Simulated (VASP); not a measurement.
Wanted: the native input for a VASP 6.6.1 run.

```yaml
Task: relaxation of cell and atoms
Functional: PBE
Potentials_or_basis: VASP PAW PBE potentials, release 64 (Na_pv, Ag)
Cutoff: 600 eV
k_mesh: 6 × 6 × 6
Occupations: gaussian, width 0.1 eV
Spin: no spin polarisation
Dipole_correction: no
Further_INCAR_settings: ALGO = Normal; EDIFF = 1e-07; IBRION = 2; EDIFFG = -0.04; NSW = 90; ISIF = 3
```

The structure of Na2Ag lies in POSCAR:

```
Na2Ag
1.0
    4.8201845982      0.0000000000      0.0000000000
   -2.4100922991      4.1744023130      0.0000000000
    0.0000000000      0.0000000000      3.0641458005
Na Ag
2 1
Direct
    0.3333333333      0.6666666667      0.5000000000
    0.6666666667      0.3333333333      0.5000000000
    0.0000000000      0.0000000000      0.0000000000
```

One way to write it, as run:

INCAR

```
SYSTEM = Na2Ag
  ALGO = Normal
  EDIFF = 1E-7
  EDIFFG = -0.04
  ENCUT = 600
  GGA = PE
  IBRION = 2
  ISIF = 3
  ISMEAR = 0
  LASPH = .TRUE.
  LCHARG = .FALSE.
  LREAL = .FALSE.
  LWAVE = .FALSE.
  NELM = 80
  NSW = 90
  PREC = Accurate
  SIGMA = 0.1
```

KPOINTS

```
k-points
0
G
  6 6 6
  0 0 0
```

Potentials or basis: VASP PAW PBE potentials, release 64 (Na_pv, Ag).

Command:

```bash
$ cat potpaw_PBE.64/Na_pv/POTCAR potpaw_PBE.64/Ag/POTCAR > POTCAR
$ mpirun -np 1 vasp_std > vasp.out
```

It gave:

The relaxed volume is 24.59 Å³/atom. The relaxed cell is a = 5.219 Å, b = 5.219 Å, c = 3.127 Å, α = 90.00°, β = 90.00°, γ = 120.00°. The space group after relaxing (to 0.1 Å) is P6/mmm (No. 191) and the energy gained by relaxing is 56.9 meV/atom. The ionic steps are 7. The pressure after relaxing is 0.0 GPa and the band gap on the k mesh is zero (an odd number of electrons rules out a gap without spin polarisation).

Caveat: the volume moved by over 15 % at a fixed basis, so the end points are rough.

Run time: 53 s on 1 thread of Intel(R) Xeon(R) 6975P-C (Granite Rapids) (shared host), peak memory 0.21 GiB.
